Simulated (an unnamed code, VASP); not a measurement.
Two plane-wave programs on LiScF3

```
CELL_PARAMETERS angstrom
5.60340 0.00000 0.00000
-2.80170 4.85269 0.00000
0.00000 0.00000 4.70686
ATOMIC_POSITIONS crystal
Li 0.00000 0.00000 0.00000
Li 0.00000 0.00000 0.50000
Sc 0.33333 0.66667 0.75000
Sc 0.66667 0.33333 0.25000
F 0.83333 0.66667 0.75000
F 0.33333 0.16667 0.75000
F 0.83333 0.16667 0.75000
F 0.16667 0.33333 0.25000
F 0.66667 0.83333 0.25000
F 0.16667 0.83333 0.25000
```

Alike in both runs: task single point; functional PBE; k mesh 6 × 6 × 4; occupations gaussian, width 0.1 eV; no spin polarisation.

|  | VASP | unnamed code |
| --- | --- | --- |
| version | VASP 6.6.1 | unnamed code |
| potentials or method | VASP PAW PBE potentials, release 64 (Li_sv, Sc_sv, F) | scalar-relativistic, plane waves, PAW |
| plane-wave cutoff (eV) | 520 | 420 |
| valence electrons in the cell | 70 | 70 |

|  | VASP | unnamed code | unnamed code less VASP |
| --- | --- | --- | --- |
| gap on the k mesh at the Fermi level (eV) | none | none | - |
| rms of the force components (eV/Å) | 0.117 | 0.117 | 0.0000 |

Atom by atom the forces differ by 0.000 eV/Å (rms over components). A gap of «none» marks a metal or a gap that the smearing closes. With one functional, cell and mesh, what is left measures potentials, basis and numerics.

Noted on VASP's run: the cutoff is under 1.25 times that of the potentials, so the pressure is a little rough.

Run times:

|  | VASP | unnamed code |
| --- | --- | --- |
| wall time | not given | 14 s |
| run on | 1 core | 1 thread |
| processor | Intel Xeon Platinum 8488C (Sapphire Rapids) | Arm Neoverse N1 |
| launch command | `mpirun -np 1 vasp_std > vasp.out` | `dft run input.yaml --threads 1 --pin off --max-ram 2560MiB --backend cpu --events-out ev --progress --plain --runs-dir out` |

Each time is that of a single run on a shared host, so it is rough. A run may also have computed things that aren't shown. The unnamed code was a development build. These times show the scale of the cost.
